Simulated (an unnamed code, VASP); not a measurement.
# AlP: VASP beside the unnamed code

INCAR

```
SYSTEM = AlP
PREC     = Accurate       ! precision mode
ENCUT    = 400            ! plane-wave cutoff, eV
EDIFF    = 1E-8           ! SCF threshold, eV
ISMEAR   = -1             ! smearing method
SIGMA    = 0.03           ! smearing width, eV
LREAL    = .False.        ! projectors in reciprocal space
LASPH    = .True.         ! aspherical terms in the spheres
NELM     = 120            ! most SCF steps
ALGO     = Normal         ! electronic algorithm
ISIF     = 2              ! what is computed and relaxed
LWAVE    = .False.        ! write WAVECAR
LCHARG   = .False.        ! write CHGCAR
GGA      = PE             ! functional
LEFG     = .True.       
NBANDS   = 11             ! bands
GGA_COMPAT= .False.
```

The input KPOINTS:

```
regular mesh
0
Gamma
  12 12 12
  0 0 0
```

Contents of POSCAR:

```
AlP
1.0
    0.0000000000      2.7025955558      2.7025955558
    2.7025955558      0.0000000000      2.7025955558
    2.7025955558      2.7025955558      0.0000000000
Al P
1 1
Direct
    0.0000000000      0.0000000000      0.0000000000
    0.7500000000      0.7500000000      0.7500000000
```

Input for the unnamed code:

```yaml
crystal:
  lattice:
    - [0.0, 2.7025955558, 2.7025955558]
    - [2.7025955558, 0.0, 2.7025955558]
    - [2.7025955558, 2.7025955558, 0.0]
  atoms:
    - { symbol: Al, position: [0.0, 0.0, 0.0] }
    - { symbol: P, position: [0.75, 0.75, 0.75] }
kpoints:
  mp_grid: { grid: [12, 12, 12] }
scf:
  occupations: { method: fermi_dirac, width: 0.03 }
hamiltonian:
  xc: pbe
  pseudopotentials: { kind: paw }
output:
  forces: true
  stress: true
  eigenvalues: true
  efg: { contact_densities: true }
```

Change from the starting cell: volume scaled by 0.975, PAW files.

Alike in both runs: task electric field gradients; functional PBE; k mesh 12 × 12 × 12; occupations fermi-dirac, width 0.03 eV; no spin polarisation.

```csv
,VASP,unnamed code
version,VASP 6.6.1,unnamed code
potentials or method,"VASP PAW PBE potentials, release 64 (Al, P)","PAW with the unnamed code's default frozen-core files, scalar-relativistic"
plane-wave cutoff (eV),400,420
valence electrons in the cell,8,8
```

|  | VASP | unnamed code | unnamed code less VASP |
| --- | --- | --- | --- |
| gap on the k mesh at the Fermi level (eV) | 1.52 | 1.52 | +0.002 |
| pressure (GPa) | 5.1 | 5.2 | +0.11 |

With one functional, cell and mesh, what is left measures potentials, basis and numerics.
